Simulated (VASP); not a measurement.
# Tl (Fm-3m) in VASP: a series of runs

The runs below take Tl through electric field gradients, with PBE.

All numbers are computed with VASP 6.6.1; they aren't measurements. Logs are shortened: lines on timing, memory, paths and dates and some standing lists are left out, and cuts for length are marked.

## Step 1: The cell of the first run

Symmetry: Fm-3m, No. 225, cubic system. The conventional cell has a = 4.894 Å, b = 4.894 Å, c = 4.894 Å, α = 90.00°, β = 90.00°, γ = 90.00°. Tl (site symmetry m-3m) has 12 Tl at 3.46 Å within 4.5 Å.

## Step 2: Electric field gradients, PBE (volume scaled by 0.9405)

File INCAR:

```
PREC = Accurate
ENCUT = 520
EDIFF = 1E-8
ISMEAR = -1
SIGMA = 0.08
LREAL = F
LASPH = T
NELM = 80
ALGO = Normal
ISIF = 2
LWAVE = F
LCHARG = F
GGA = PE
LEFG = T
NBANDS = 12
```

File KPOINTS:

```
Automatic mesh
0
Gamma
  14 14 14
```

File POSCAR:

```
Tl
1.0
    0.0000000000      2.4470200483      2.4470200483
    2.4470200483      0.0000000000      2.4470200483
    2.4470200483      2.4470200483      0.0000000000
Tl
1
Direct
    0.0000000000      0.0000000000      0.0000000000
```

Potentials or basis: VASP PAW PBE potentials, release 64 (Tl_d).

Command:

```sh
> cat potpaw_PBE.64/Tl_d/POTCAR > POTCAR
> mpirun -np 1 vasp_std > vasp.out
```

OUTCAR:

```text
PREC = Accurate
   ENCUT = 520
   EDIFF = 1E-8
   ISMEAR = -1
   LREAL = F
   LASPH = T
   NELM = 80
   ISIF = 2
   GGA = PE

 ion  position               nearest neighbor table
   1  0.000  0.000  0.000-

  LATTYP: Found a face centered cubic cell.
 ALAT       =     4.8940400966

  Lattice vectors:

 A1 = (   0.0000000000,   2.4470200483,   2.4470200483)
 A2 = (   2.4470200483,   0.0000000000,   2.4470200483)
 A3 = (   2.4470200483,   2.4470200483,   0.0000000000)

Analysis of symmetry for initial positions (statically):
=====================================================================
 Subroutine PRICEL returns:
 Original cell was already a primitive cell.

 Routine SETGRP: Setting up the symmetry group for a
 face centered cubic supercell.

 Subroutine GETGRP returns: Found 48 space group operations
 (whereof 48 operations were pure point group operations)
 out of a pool of 48 trial point group operations.

The static configuration has the point symmetry O_h .

Analysis of symmetry for dynamics (positions and initial velocities):
=====================================================================
 Subroutine PRICEL returns:
 Original cell was already a primitive cell.

 Routine SETGRP: Setting up the symmetry group for a
 face centered cubic supercell.

 Subroutine GETGRP returns: Found 48 space group operations
 (whereof 48 operations were pure point group operations)
 out of a pool of 48 trial point group operations.

The dynamic configuration has the point symmetry O_h .

 Subroutine INISYM returns: Found 48 space group operations
 (whereof 48 operations are pure point group operations),
 and found     1 'primitive' translations

----------------------------------------------------------------------------------------

                                     Primitive cell

  volume of cell :      29.3051

  direct lattice vectors                    reciprocal lattice vectors
     0.000000000  2.447020048  2.447020048    -0.204330161  0.204330161  0.204330161
     2.447020048  0.000000000  2.447020048     0.204330161 -0.204330161  0.204330161
     2.447020048  2.447020048  0.000000000     0.204330161  0.204330161 -0.204330161

  length of vectors
     3.460608940  3.460608940  3.460608940     0.353910220  0.353910220  0.353910220

  position of ions in fractional coordinates (direct lattice)
     0.000000000  0.000000000  0.000000000

  ion indices of the primitive-cell ions
   primitive index   ion index
                 1           1

----------------------------------------------------------------------------------------

 KPOINTS: Automatic mesh

Automatic generation of k-mesh.
 Grid dimensions read from file:
 generate k-points for:   14   14   14

 Generating k-lattice:

  Cartesian coordinates                     Fractional coordinates (reciprocal lattice)
    -0.014595011  0.014595011  0.014595011     0.071428571  0.000000000  0.000000000
     0.014595011 -0.014595011  0.014595011     0.000000000  0.071428571  0.000000000
     0.014595011  0.014595011 -0.014595011     0.000000000  0.000000000  0.071428571

  Length of vectors
     0.025279301  0.025279301  0.025279301

  Shift w.r.t. Gamma in fractional coordinates (k-lattice)
     0.000000000  0.000000000  0.000000000

 Subroutine IBZKPT returns following result:
 ===========================================

 Found    104 irreducible k-points:

 Following reciprocal coordinates:
            Coordinates               Weight
  0.000000  0.000000  0.000000      1.000000
  0.071429  0.000000  0.000000      8.000000
  0.142857  0.000000  0.000000      8.000000
  0.214286  0.000000  0.000000      8.000000
  0.285714  0.000000  0.000000      8.000000
  0.357143  0.000000  0.000000      8.000000
[... 16 lines left out ...]
  0.214286  0.142857  0.000000     24.000000
  0.285714  0.142857  0.000000     24.000000
 [... further k-points ...]
   k-points           NKPTS =    104   k-points in BZ     NKDIM =    104   number of bands    NBANDS=     12
   number of dos      NEDOS =    301   number of ions     NIONS =      1
   total plane-waves  NPLWV =  21952
   dimension x,y,z NGX =    28 NGY =   28 NGZ =   28
   dimension x,y,z NGXF=    56 NGYF=   56 NGZF=   56
   ions per type =               1
   NGX,Y,Z   is equivalent  to a cutoff of  13.45, 13.45, 13.45 a.u.
   NGXF,Y,Z  is equivalent  to a cutoff of  26.90, 26.90, 26.90 a.u.
 SYSTEM =  unknown system
   PREC   = accura    normal or accurate (medium, high low for compatibility)
   ISTART =      0    job   : 0-new  1-cont  2-samecut
   ICHARG =      2    charge: 1-file 2-atom 10-const
   ISPIN  =      1    spin polarized calculation?
   LNONCOLLINEAR =      F non collinear calculations
   LSORBIT =      F    spin-orbit coupling
   LASPH  =      T    aspherical Exc in radial PAW
   ENCUT  =  520.0 eV  38.22 Ry    6.18 a.u.   6.43  6.43  6.43*2*pi/ulx,y,z
   NELM   =     80;   NELMIN=  2; NELMDL= -5     # of ELM steps
   EDIFF  = 0.1E-07   stopping-criterion for ELM
   LREAL  =      F    real-space projection
   EDIFFG = 0.1E-06   stopping-criterion for IOM
   NSW    =      0    number of steps for IOM
   IBRION =     -1    ionic relax: 0-MD 1-quasi-New 2-CG
   NFREE  =      0    steps in history (QN), initial steepest desc. (CG)
   ISIF   =      2    stress and relaxation
   ISYM   =      2    0-nonsym 1-usesym 2-fastsym
   POTIM  = 0.5000    time-step for ionic-motion
   TEBEG  =    0.0;   TEEND  =   0.0 temperature during run
   PSTRESS=    0.0 pullay stress
   NELECT =      13.0000    total number of electrons
   NUPDOWN=      -1.0000    fix difference up-down
   EMIN   =  10.00;   EMAX   =-10.00  energy-range for DOS
   EFERMI =   0.00;   METHOD = LEGACY
   ISMEAR =    -1;   SIGMA  =   0.08  broadening in eV -4-tet -1-fermi 0-gaus
   EFERMI_NEDOS =   21; number of points for ismear=-14 and -15
   IALGO  =     38    algorithm
   IMIX   =      4    mixing-type and parameters
     AMIX     =   0.40;   BMIX     =  1.00
     AMIX_MAG =   1.60;   BMIX_MAG =  1.00
  volume/ion in A,a.u.               =      29.31       197.76
  Fermi-wavevector in a.u.,A,eV,Ry     =   1.248557  2.359431 21.210053  1.558895
  Thomas-Fermi vector in A             =   2.382638
   LORBIT       =      0    0 simple, 1 ext, 2 COOP (PROOUT), +10 PAW based schemes
   GGA     = PE    functional components
   LHFCALC =     F    Hartree Fock is set to
   AEXX    =    0.0000 exact exchange contribution
   IVDW    =     0    specifies the selected vdW correction
   LEPSILON=     F    determine dielectric tensor
   LRPA    =     F    only Hartree local field effects (RPA)
 non-spin polarized calculation
  energy-cutoff  :      520.00
  volume of cell :       29.31
 maximum number of plane-waves:       802
 NGX is ok and might be reduce to    28
   NGX = 13   NGY = 13   NGZ = 13

 number of electron      12.9999999 magnetization

 Free energy of the ion-electron system (eV)
  ---------------------------------------------------
  ext. energy  EPLUGINS =         0.00000000
  ---------------------------------------------------
  free energy    TOTEN  =        -2.20177366 eV

  energy without entropy =       -2.18895825  energy(sigma->0) =       -2.19536596

 E-fermi :   6.2899     XC(G=0): -10.0692

 val. band max:        6.2097289773   @ k =  -0.2857   0.5000   0.2143
 cond. band min:       6.3117834903   @ k =  -0.2857   0.4286   0.2143
 fundamental gap:      0.1020545130
 Fermi energy:         6.2898553910

 k-point     1 :       0.0000    0.0000    0.0000
  band No.  band energies     occupation
      1      -5.2583      2.00000
      2      -5.2583      2.00000
      3      -5.2583      2.00000
      4      -4.9990      2.00000
      5      -4.9990      2.00000
      6      -3.5592      2.00000
      7      16.3973      0.00000
      8      16.3973      0.00000
      9      16.3973      0.00000
     10      17.2384      0.00000
     11      20.3711      0.00000
     12      21.1921      0.00000

 k-point     2 :       0.0714    0.0000    0.0000
  band No.  band energies     occupation
      1      -5.2621      2.00000
      2      -5.2454      2.00000
      3      -5.2454      2.00000
      4      -5.0010      2.00000
      5      -5.0010      2.00000
      6      -3.4521      2.00000
      7      15.1071      0.00000
      8      16.2767      0.00000
      9      16.2767      0.00000
     10      17.1723      0.00000
     11      20.7140      0.00000
     12      21.3953      0.00000
[... 316 lines left out ...]
 k-point    24 :       0.2857    0.1429    0.0000
  band No.  band energies     occupation
      1      -5.3601      2.00000
      2      -5.1689      2.00000
      3      -5.1092      2.00000
      4      -5.0604      2.00000
      5      -4.8807      2.00000
      6      -1.9436      2.00000
      7       9.8798      0.00000
      8      13.3863      0.00000
      9      13.8919      0.00000
     10      16.3778      0.00000
     11      18.2323      0.00000
     12      22.3782      0.00000

 [... further k-points ...]

------------------------ aborting loop because EDIFF is reached ----------------------------------------

  FORCE on cell =-STRESS in cart. coord.  units (eV):
  Direction    XX          YY          ZZ          XY          YZ          ZX
  --------------------------------------------------------------------------------------
  -------------------------------------------------------------------------------------
  Total        0.3505775      0.3505775      0.3505775     -0.0000000      0.0000000      0.0000000
  in kB       19.1669055     19.1669055     19.1669055     -0.0000000      0.0000000      0.0000000
  external PRESSURE =      19.1669055 kB  Pullay stress =       0.0000000 kB

 VOLUME and BASIS-vectors are now :
 -----------------------------------------------------------------------------
  energy-cutoff  :      520.00
  volume of cell :       29.31
      direct lattice vectors                 reciprocal lattice vectors
     0.000000000  2.447020048  2.447020048    -0.204330161  0.204330161  0.204330161
     2.447020048  0.000000000  2.447020048     0.204330161 -0.204330161  0.204330161
     2.447020048  2.447020048  0.000000000     0.204330161  0.204330161 -0.204330161

 POSITION                                       TOTAL-FORCE (eV/Angst)
 -----------------------------------------------------------------------------------
      0.00000      0.00000      0.00000         0.000000      0.000000     -0.000000
 -----------------------------------------------------------------------------------
    total drift:                               -0.000000     -0.000000     -0.000000

  FREE ENERGIE OF THE ION-ELECTRON SYSTEM (eV)
  ---------------------------------------------------
  free  energy   TOTEN  =        -2.2017736637 eV

  energy  without entropy=       -2.1889582476  energy(sigma->0) =       -2.19536596

 Electric field gradients (V/A^2)
---------------------------------------------------------------------
 ion       V_xx      V_yy      V_zz      V_xy      V_xz      V_yz
---------------------------------------------------------------------
   1       0.000     0.000     0.000     0.001     0.001     0.001
---------------------------------------------------------------------

 Electric field gradients after diagonalization (V/A^2)
 (convention: |V_zz| > |V_xx| > |V_yy|)
----------------------------------------------------------------------
 ion       V_xx      V_yy      V_zz     asymmetry (V_yy - V_xx)/ V_zz
----------------------------------------------------------------------
   1      -0.001    -0.001     0.002       0.000
----------------------------------------------------------------------

           NMR quadrupolar parameters

 Cq : quadrupolar parameter    Cq=e*Q*V_zz/h
 eta: asymmetry parameters     (V_yy - V_xx)/ V_zz
 Q  : nuclear electric quadrupole moment in mb (millibarn)
----------------------------------------------------------------------
 ion       Cq(MHz)       eta       Q (mb)
----------------------------------------------------------------------
   1       0.000       0.000       1.000
----------------------------------------------------------------------
```

Run time: 71 s. Hardware: 1 thread of AMD EPYC 7R13, shared host; peak memory 0.15 GiB.

Results:

```
Free energy : -2.2018 eV
Pressure    : 1.9 GPa
```

Levels at points of the mesh, in eV from the Fermi level:
| k point | band 3 | band 4 | band 5 | band 6 | band 7 | band 8 | band 9 | band 10 |
| --- | --- | --- | --- | --- | --- | --- | --- | --- |
| (0.00, 0.00, 0.00) | -11.55 | -11.29 | -11.29 | -9.85 | 10.11 | 10.11 | 10.11 | 10.95 |
| (0.50, 0.00, 0.00) | -11.54 | -11.06 | -11.06 | -5.30 | -2.78 | 8.08 | 8.08 | 10.37 |
| (0.50, 0.50, 0.00) | -11.07 | -11.00 | -11.00 | -3.63 | -1.72 | 4.04 | 4.04 | 7.42 |

Caveat: without QUAD_EFG the Cq values of the log hold for a quadrupole moment of 1 mb, not for the nuclei; spin-orbit coupling is left out, which moves the levels of the heavy elements.

## Step 3: Electric field gradients, PBE (volume scaled by 0.97)

File INCAR:

```
SYSTEM = Tl
ALGO = Normal
EDIFF = 1E-8
ENCUT = 520
GGA = PE
ISIF = 2
ISMEAR = -1
LASPH = .True.
LCHARG = .False.
LEFG = .True.
LREAL = .False.
LWAVE = .False.
NBANDS = 12
NELM = 80
PREC = Accurate
SIGMA = 0.08
```

File KPOINTS:

```
k-points
0
Gamma
  14 14 14
  0 0 0
```

File POSCAR:

```
Tl
1.0
    0.0000000000      2.4723417663      2.4723417663
    2.4723417663      0.0000000000      2.4723417663
    2.4723417663      2.4723417663      0.0000000000
Tl
1
Direct
    0.0000000000      0.0000000000      0.0000000000
```

Potentials or basis: VASP PAW PBE potentials, release 64 (Tl_d).

Command:

```sh
> cat potpaw_PBE.64/Tl_d/POTCAR > POTCAR
> mpirun -np 1 vasp_std > vasp.out
```

OUTCAR:

```text
SYSTEM = Tl
   EDIFF = 1E-8
   ENCUT = 520
   GGA = PE
   ISIF = 2
   ISMEAR = -1
   LASPH = .True.
   LREAL = .False.
   NELM = 80
   PREC = Accurate

 ion  position               nearest neighbor table
   1  0.000  0.000  0.000-

  LATTYP: Found a face centered cubic cell.
 ALAT       =     4.9446835326

  Lattice vectors:

 A1 = (   0.0000000000,   2.4723417663,   2.4723417663)
 A2 = (   2.4723417663,   0.0000000000,   2.4723417663)
 A3 = (   2.4723417663,   2.4723417663,   0.0000000000)

[... 564 lines left out ...]
    total drift:                               -0.000000     -0.000000     -0.000000

  FREE ENERGIE OF THE ION-ELECTRON SYSTEM (eV)
  ---------------------------------------------------
  free  energy   TOTEN  =        -2.2100973822 eV

  energy  without entropy=       -2.1969461926  energy(sigma->0) =       -2.20352179

 Electric field gradients (V/A^2)
---------------------------------------------------------------------
 ion       V_xx      V_yy      V_zz      V_xy      V_xz      V_yz
---------------------------------------------------------------------
   1       0.000     0.000     0.000     0.001     0.001     0.001
---------------------------------------------------------------------

 Electric field gradients after diagonalization (V/A^2)
 (convention: |V_zz| > |V_xx| > |V_yy|)
----------------------------------------------------------------------
 ion       V_xx      V_yy      V_zz     asymmetry (V_yy - V_xx)/ V_zz
----------------------------------------------------------------------
   1      -0.001    -0.001     0.001       0.000
----------------------------------------------------------------------

           NMR quadrupolar parameters

 Cq : quadrupolar parameter    Cq=e*Q*V_zz/h
 eta: asymmetry parameters     (V_yy - V_xx)/ V_zz
 Q  : nuclear electric quadrupole moment in mb (millibarn)
----------------------------------------------------------------------
 ion       Cq(MHz)       eta       Q (mb)
----------------------------------------------------------------------
   1       0.000       0.000       1.000
----------------------------------------------------------------------
```

OSZICAR:

```text
N       E                     dE             d eps       ncg     rms          rms(c)
DAV:   1     0.501492559506E+02    0.50149E+02   -0.66685E+03  2640   0.934E+02
DAV:   2    -0.164703756201E+01   -0.51796E+02   -0.50816E+02  2812   0.210E+02
DAV:   3    -0.223047528408E+01   -0.58344E+00   -0.58280E+00  3048   0.203E+01
DAV:   4    -0.223319479408E+01   -0.27195E-02   -0.27194E-02  2908   0.160E+00
DAV:   5    -0.223322832266E+01   -0.33529E-04   -0.33527E-04  3060   0.173E-01    0.184E+00
DAV:   6    -0.221344538256E+01    0.19783E-01   -0.32449E-02  2860   0.167E+00    0.132E+00
DAV:   7    -0.221021958394E+01    0.32258E-02   -0.10882E-02  2960   0.963E-01    0.567E-01
DAV:   8    -0.221009087584E+01    0.12871E-03   -0.44714E-04  2924   0.200E-01    0.316E-02
DAV:   9    -0.221009472054E+01   -0.38447E-05   -0.52730E-06  2932   0.221E-02    0.112E-02
DAV:  10    -0.221009738026E+01   -0.26597E-05   -0.20970E-06  2948   0.135E-02    0.928E-04
DAV:  11    -0.221009736610E+01    0.14165E-07   -0.53397E-08  2948   0.156E-03    0.435E-04
DAV:  12    -0.221009738083E+01   -0.14734E-07   -0.59393E-09  1860   0.757E-04    0.277E-05
DAV:  13    -0.221009738223E+01   -0.13956E-08   -0.20933E-10  1640   0.164E-04
   1 F= -.22100974E+01 E0= -.22035218E+01  d E =-.131512E-01
```

Wall time 74 s (1 thread of AMD EPYC 7R13, shared host); peak memory 0.15 GiB.

Results:

* Free energy: -2.2101 eV
* Pressure: 0.9 GPa

Caveat: without QUAD_EFG the Cq values of the log hold for a quadrupole moment of 1 mb, not for the nuclei; spin-orbit coupling is left out, which moves the levels of the heavy elements.
